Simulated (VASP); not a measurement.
# EuI3 (Fm-3m) in VASP: single point with PBE

Aim: the single point of EuI3 with PBE.

Everything below comes from runs of VASP 6.6.1. Logs are shortened: lines on timing, memory, paths and dates and some standing lists are left out, and cuts for length are marked.

## Step 1: The cell of the first run

Symmetry: Fm-3m, No. 225, cubic system. The conventional cell has a = 7.541 Å, b = 7.541 Å, c = 7.541 Å, α = 90.00°, β = 90.00°, γ = 90.00°. Eu (site symmetry m-3m) has 14 I at 3.27 to 3.77 Å within 4.3 Å. Within 4.3 Å of I (site symmetry m-3m) lie 8 I at 3.27 Å and 6 Eu at 3.77 Å. Within 4.3 Å of I (site symmetry -43m) lie 4 Eu at 3.27 Å and 10 I at 3.27 to 3.77 Å.

## Step 2: Single point, PBE, collinear spin, ferromagnetic start

Input file INCAR:

```
SYSTEM = EuI3
ALGO = Normal
EDIFF = 1E-6
ENCUT = 520
GGA = PE
ISIF = 2
ISMEAR = -1
ISPIN = 2
LASPH = .TRUE.
LCHARG = .FALSE.
LMAXMIX = 6
LORBIT = 11
LREAL = .FALSE.
LWAVE = .FALSE.
MAGMOM = 7 0 0 0
NBANDS = 31
NELM = 150
PREC = Accurate
SIGMA = 0.05
```

Input file KPOINTS:

```
k-points
0
G
  6 6 6
  0 0 0
```

Input file POSCAR:

```
EuI3
1.0
    0.0000000000      3.7705732434      3.7705732434
    3.7705732434      0.0000000000      3.7705732434
    3.7705732434      3.7705732434      0.0000000000
Eu I
1 3
Direct
    0.0000000000      0.0000000000      0.0000000000
    0.5000000000      0.5000000000      0.5000000000
    0.2500000000      0.2500000000      0.2500000000
    0.7500000000      0.7500000000      0.7500000000
```

Potentials or basis: VASP PAW PBE potentials, release 64 (Eu, I).

Started as:

```bash
$ cat potpaw_PBE.64/Eu/POTCAR potpaw_PBE.64/I/POTCAR > POTCAR
$ mpirun -np 1 vasp_std > vasp.out
```

OUTCAR:

```text
SYSTEM = EuI3
   EDIFF = 1E-6
   ENCUT = 520
   GGA = PE
   ISIF = 2
   ISMEAR = -1
   ISPIN = 2
   LASPH = .TRUE.
   LORBIT = 11
   LREAL = .FALSE.
   NELM = 150
   PREC = Accurate

 ion  position               nearest neighbor table
   1  0.000  0.000  0.000-   4 3.27   4 3.27   4 3.27   3 3.27   4 3.27   3 3.27   3 3.27   3 3.27

   2  0.500  0.500  0.500-   3 3.27   3 3.27   3 3.27   3 3.27   4 3.27   4 3.27   4 3.27   4 3.27

   3  0.250  0.250  0.250-   1 3.27   1 3.27   1 3.27   1 3.27   2 3.27   2 3.27   2 3.27   2 3.27

   4  0.750  0.750  0.750-   2 3.27   2 3.27   2 3.27   1 3.27   2 3.27   1 3.27   1 3.27   1 3.27

  LATTYP: Found a face centered cubic cell.
 ALAT       =     7.5411464868

  Lattice vectors:

 A1 = (   0.0000000000,   3.7705732434,   3.7705732434)
 A2 = (   3.7705732434,   0.0000000000,   3.7705732434)
 A3 = (   3.7705732434,   3.7705732434,   0.0000000000)

Analysis of symmetry for initial positions (statically):
=====================================================================
 Subroutine PRICEL returns:
 Original cell was already a primitive cell.

 Routine SETGRP: Setting up the symmetry group for a
 face centered cubic supercell.

 Subroutine GETGRP returns: Found 48 space group operations
 (whereof 48 operations were pure point group operations)
 out of a pool of 48 trial point group operations.

The static configuration has the point symmetry O_h .

Analysis of symmetry for dynamics (positions and initial velocities):
=====================================================================
 Subroutine PRICEL returns:
 Original cell was already a primitive cell.

 Routine SETGRP: Setting up the symmetry group for a
 face centered cubic supercell.

 Subroutine GETGRP returns: Found 48 space group operations
 (whereof 48 operations were pure point group operations)
 out of a pool of 48 trial point group operations.

The dynamic configuration has the point symmetry O_h .

Analysis of structural, dynamic, and magnetic symmetry:
=====================================================================
 Subroutine PRICEL returns:
 Original cell was already a primitive cell.

 Routine SETGRP: Setting up the symmetry group for a
 face centered cubic supercell.

 Subroutine GETGRP returns: Found 48 space group operations
 (whereof 48 operations were pure point group operations)
 out of a pool of 48 trial point group operations.

The overall configuration has the point symmetry O_h .

 Subroutine INISYM returns: Found 48 space group operations
 (whereof 48 operations are pure point group operations),
 and found     1 'primitive' translations

----------------------------------------------------------------------------------------

                                     Primitive cell

  volume of cell :     107.2142

  direct lattice vectors                    reciprocal lattice vectors
     0.000000000  3.770573243  3.770573243    -0.132605831  0.132605831  0.132605831
     3.770573243  0.000000000  3.770573243     0.132605831 -0.132605831  0.132605831
     3.770573243  3.770573243  0.000000000     0.132605831  0.132605831 -0.132605831

  length of vectors
     5.332395819  5.332395819  5.332395819     0.229680037  0.229680037  0.229680037

  position of ions in fractional coordinates (direct lattice)
     0.000000000  0.000000000  0.000000000
     0.500000000  0.500000000  0.500000000
     0.250000000  0.250000000  0.250000000
     0.750000000  0.750000000  0.750000000

  ion indices of the primitive-cell ions
   primitive index   ion index
                 1           1
                 2           2
                 3           3
                 4           4

----------------------------------------------------------------------------------------

 KPOINTS: k-points

Automatic generation of k-mesh.
 Grid dimensions read from file:
 generate k-points for:    6    6    6

 Generating k-lattice:

  Cartesian coordinates                     Fractional coordinates (reciprocal lattice)
    -0.022100972  0.022100972  0.022100972     0.166666667  0.000000000  0.000000000
     0.022100972 -0.022100972  0.022100972     0.000000000  0.166666667  0.000000000
     0.022100972  0.022100972 -0.022100972     0.000000000  0.000000000  0.166666667

  Length of vectors
     0.038280006  0.038280006  0.038280006

  Shift w.r.t. Gamma in fractional coordinates (k-lattice)
     0.000000000  0.000000000  0.000000000

 Subroutine IBZKPT returns following result:
 ===========================================

 Found     16 irreducible k-points:

 Following reciprocal coordinates:
            Coordinates               Weight
  0.000000  0.000000  0.000000      1.000000
  0.166667  0.000000  0.000000      8.000000
  0.333333  0.000000  0.000000      8.000000
  0.500000  0.000000  0.000000      4.000000
  0.166667  0.166667  0.000000      6.000000
  0.333333  0.166667  0.000000     24.000000
[... 8 lines left out ...]
 -0.333333  0.333333  0.166667     24.000000
 -0.333333  0.500000  0.166667     12.000000
   k-points           NKPTS =     16   k-points in BZ     NKDIM =     16   number of bands    NBANDS=     31
   number of dos      NEDOS =    301   number of ions     NIONS =      4
   total plane-waves  NPLWV =  64000
   dimension x,y,z NGX =    40 NGY =   40 NGZ =   40
   dimension x,y,z NGXF=    80 NGYF=   80 NGZF=   80
   ions per type =               1   3
   NGX,Y,Z   is equivalent  to a cutoff of  12.47, 12.47, 12.47 a.u.
   NGXF,Y,Z  is equivalent  to a cutoff of  24.94, 24.94, 24.94 a.u.
 SYSTEM =  EuI3
   PREC   = accura    normal or accurate (medium, high low for compatibility)
   ISTART =      0    job   : 0-new  1-cont  2-samecut
   ICHARG =      2    charge: 1-file 2-atom 10-const
   ISPIN  =      2    spin polarized calculation?
   LNONCOLLINEAR =      F non collinear calculations
   LSORBIT =      F    spin-orbit coupling
   LASPH  =      T    aspherical Exc in radial PAW
   ENCUT  =  520.0 eV  38.22 Ry    6.18 a.u.   9.91  9.91  9.91*2*pi/ulx,y,z
   NELM   =    150;   NELMIN=  2; NELMDL= -5     # of ELM steps
   EDIFF  = 0.1E-05   stopping-criterion for ELM
   LREAL  =      F    real-space projection
   EDIFFG = 0.1E-04   stopping-criterion for IOM
   NSW    =      0    number of steps for IOM
   IBRION =     -1    ionic relax: 0-MD 1-quasi-New 2-CG
   NFREE  =      0    steps in history (QN), initial steepest desc. (CG)
   ISIF   =      2    stress and relaxation
   ISYM   =      2    0-nonsym 1-usesym 2-fastsym
   POTIM  = 0.5000    time-step for ionic-motion
   TEBEG  =    0.0;   TEEND  =   0.0 temperature during run
   PSTRESS=    0.0 pullay stress
   NELECT =      38.0000    total number of electrons
   NUPDOWN=      -1.0000    fix difference up-down
   EMIN   =  10.00;   EMAX   =-10.00  energy-range for DOS
   EFERMI =   0.00;   METHOD = LEGACY
   ISMEAR =    -1;   SIGMA  =   0.05  broadening in eV -4-tet -1-fermi 0-gaus
   EFERMI_NEDOS =   21; number of points for ismear=-14 and -15
   IALGO  =     38    algorithm
   IMIX   =      4    mixing-type and parameters
     AMIX     =   0.40;   BMIX     =  1.00
     AMIX_MAG =   1.60;   BMIX_MAG =  1.00
  volume/ion in A,a.u.               =      26.80       180.88
  Fermi-wavevector in a.u.,A,eV,Ry     =   1.158560  2.189362 18.262583  1.342262
  Thomas-Fermi vector in A             =   2.295161
   LORBIT       =     11    0 simple, 1 ext, 2 COOP (PROOUT), +10 PAW based schemes
   GGA     = PE    functional components
   LHFCALC =     F    Hartree Fock is set to
   AEXX    =    0.0000 exact exchange contribution
   IVDW    =     0    specifies the selected vdW correction
   LEPSILON=     F    determine dielectric tensor
   LRPA    =     F    only Hartree local field effects (RPA)
 spin polarized calculation
  energy-cutoff  :      520.00
  volume of cell :      107.21
 maximum number of plane-waves:      2902
   NGX = 19   NGY = 19   NGZ = 19

 number of electron      38.0000007 magnetization       6.1534264

 Free energy of the ion-electron system (eV)
  ---------------------------------------------------
  ext. energy  EPLUGINS =         0.00000000
  ---------------------------------------------------
  free energy    TOTEN  =       -18.21759862 eV

  energy without entropy =      -18.18315640  energy(sigma->0) =      -18.20037751

 E-fermi :   7.1921     XC(G=0): -10.4173

 val. band max:        7.1845257081   @ k =  -0.3333   0.3333   0.1667
 cond. band min:       7.2089403459   @ k =  -0.3333   0.3333   0.0000
 fundamental gap:      0.0244146378
 Fermi energy:         7.1920540213

 spin component 1

 k-point     1 :       0.0000    0.0000    0.0000
  band No.  band energies     occupation
      1     -34.0872      1.00000
      2     -12.7979      1.00000
      3     -12.7979      1.00000
      4     -12.7979      1.00000
      5      -7.4424      1.00000
      6      -4.9016      1.00000
[... 533 lines left out ...]
     30      13.1793      0.00000
     31      13.6927      0.00000
 Fermi energy:         7.1920540213

 spin component 2

 k-point     1 :       0.0000    0.0000    0.0000
  band No.  band energies     occupation
      1     -31.0810      1.00000
      2     -10.6528      1.00000
      3     -10.6528      1.00000
      4     -10.6528      1.00000
      5      -7.5533      1.00000
      6      -5.0112      1.00000
[... 533 lines left out ...]
     30      13.4953      0.00000
     31      14.0043      0.00000

------------------------ aborting loop because EDIFF is reached ----------------------------------------

  FORCE on cell =-STRESS in cart. coord.  units (eV):
  Direction    XX          YY          ZZ          XY          YZ          ZX
  --------------------------------------------------------------------------------------
  -------------------------------------------------------------------------------------
  Total       10.1310492     10.1310492     10.1310492     -0.0000000      0.0000000     -0.0000000
  in kB      151.3954648    151.3954648    151.3954648     -0.0000000      0.0000000     -0.0000000
  external PRESSURE =     151.3954648 kB  Pullay stress =       0.0000000 kB

 VOLUME and BASIS-vectors are now :
 -----------------------------------------------------------------------------
  energy-cutoff  :      520.00
  volume of cell :      107.21
      direct lattice vectors                 reciprocal lattice vectors
     0.000000000  3.770573243  3.770573243    -0.132605831  0.132605831  0.132605831
     3.770573243  0.000000000  3.770573243     0.132605831 -0.132605831  0.132605831
     3.770573243  3.770573243  0.000000000     0.132605831  0.132605831 -0.132605831

 POSITION                                       TOTAL-FORCE (eV/Angst)
 -----------------------------------------------------------------------------------
      0.00000      0.00000      0.00000        -0.000000     -0.000000     -0.000000
      3.77057      3.77057      3.77057        -0.000000     -0.000000     -0.000000
      1.88529      1.88529      1.88529         0.000000      0.000000      0.000000
      5.65586      5.65586      5.65586        -0.000000     -0.000000     -0.000000
 -----------------------------------------------------------------------------------
    total drift:                               -0.000000      0.000000      0.000000

  FREE ENERGIE OF THE ION-ELECTRON SYSTEM (eV)
  ---------------------------------------------------
  free  energy   TOTEN  =       -18.2175986238 eV

  energy  without entropy=      -18.1831564038  energy(sigma->0) =      -18.20037751

 total charge

# of ion       s       p       d       f       tot
--------------------------------------------------
    1        2.032   5.739   0.350   6.546  14.667
    2        1.543   2.760   0.050   0.000   4.354
    3        1.527   2.795   0.054   0.000   4.375
    4        1.527   2.795   0.054   0.000   4.375
--------------------------------------------------
tot          6.628  14.089   0.508   6.546  27.771

 magnetization (x)

# of ion       s       p       d       f       tot
--------------------------------------------------
    1       -0.012  -0.113   0.061   6.494   6.429
    2       -0.007  -0.196  -0.000   0.000  -0.203
    3       -0.005  -0.110   0.001   0.000  -0.114
    4       -0.005  -0.110   0.001   0.000  -0.114
--------------------------------------------------
tot         -0.029  -0.528   0.062   6.494   5.998
```

It took 1.9 min on 1 thread of AMD EPYC 9R45 (Zen 5), shared host; peak memory 0.3 GiB.

What came out:

* Free energy: -18.2176 eV
* Pressure: 15.1 GPa
* Net moment: 6.15 μB per cell
* Site moments: Eu +6.43; I -0.20, -0.11 μB
* Valence electrons inside the program's atomic spheres: Eu 14.67; I 4.35, 4.38

Caveat: spin-orbit coupling is left out, which moves the levels of the heavy elements; without U or exact exchange the f levels are misplaced, which can close gaps and shift moments and volumes. The state reached can hang on the start; a lower one may exist.
